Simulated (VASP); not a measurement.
Wanted: the native input for a VASP 6.6.1 run.

- Task: relaxation of cell and atoms
- Functional: PBE
- Potentials or basis: VASP PAW PBE potentials, release 64 (Pb_d, Se)
- Cutoff: 600 eV
- k mesh: 6 × 6 × 6
- Occupations: fermi-dirac, width 0.02 eV
- Spin: no spin polarisation
- Dipole correction: no
- Further INCAR settings: ALGO = Normal; EDIFF = 1e-06; IBRION = 2; EDIFFG = -0.005; NSW = 80; ISIF = 3

The structure of PbSe2 lies in POSCAR:

```
PbSe2
1.0
    0.0000000000      3.3760643362      3.3760643362
    3.3760643362      0.0000000000      3.3760643362
    3.3760643362      3.3760643362      0.0000000000
Pb Se
1 2
Direct
    0.0000000000      0.0000000000      0.0000000000
    0.2500000000      0.2500000000      0.2500000000
    0.7500000000      0.7500000000      0.7500000000
```

These files were run (other wordings do the same):

INCAR

```
SYSTEM = PbSe2
PREC     = Accurate       ! precision mode
ENCUT    = 600            ! plane-wave cutoff, eV
EDIFF    = 1E-6           ! SCF threshold, eV
ISMEAR   = -1             ! smearing method
SIGMA    = 0.02           ! smearing width, eV
LREAL    = .FALSE.        ! projectors in reciprocal space
LASPH    = .TRUE.         ! aspherical terms in the spheres
NELM     = 80             ! most SCF steps
ALGO     = Normal         ! electronic algorithm
ISIF     = 3              ! what is computed and relaxed
LWAVE    = .FALSE.        ! write WAVECAR
LCHARG   = .FALSE.        ! write CHGCAR
GGA      = PE             ! functional
IBRION   = 2              ! ionic algorithm
NSW      = 80             ! ionic steps
EDIFFG   = -0.005         ! ionic threshold
```

KPOINTS

```
regular mesh
0
G
  6 6 6
  0 0 0
```

Potentials or basis: VASP PAW PBE potentials, release 64 (Pb_d, Se).

Command:

```sh
$ cat potpaw_PBE.64/Pb_d/POTCAR potpaw_PBE.64/Se/POTCAR > POTCAR
$ mpirun -np 1 vasp_std > vasp.out
```

Results of the run:

```yaml
Relaxed_volume: 30.09 Å³/atom
Relaxed_cell: a = 5.035 Å, b = 5.035 Å, c = 5.035 Å, α = 60.00°, β = 60.00°, γ = 60.00°
Space_group_after_relaxing_to_0.1_Å: Fm-3m (No. 225)
Energy_gained_by_relaxing: 112.0 meV/atom
Ionic_steps: 3
Pressure_after_relaxing: 0.0 GPa
Band_gap_on_the_k_mesh: zero (bands 13 and 14 overlap by 1.37 eV)
```

Caveat: the volume moved by over 15 % at a fixed basis, so the end points are rough; the structure was generated, so it needn't be the stable form of PbSe2; spin-orbit coupling is left out, which moves the levels of the heavy elements.

Wall time 92 s on 1 thread of Intel(R) Xeon(R) Platinum 8259CL CPU @ 2.50GHz (Skylake/Cascade Lake), on a shared host, peak memory 0.25 GiB.
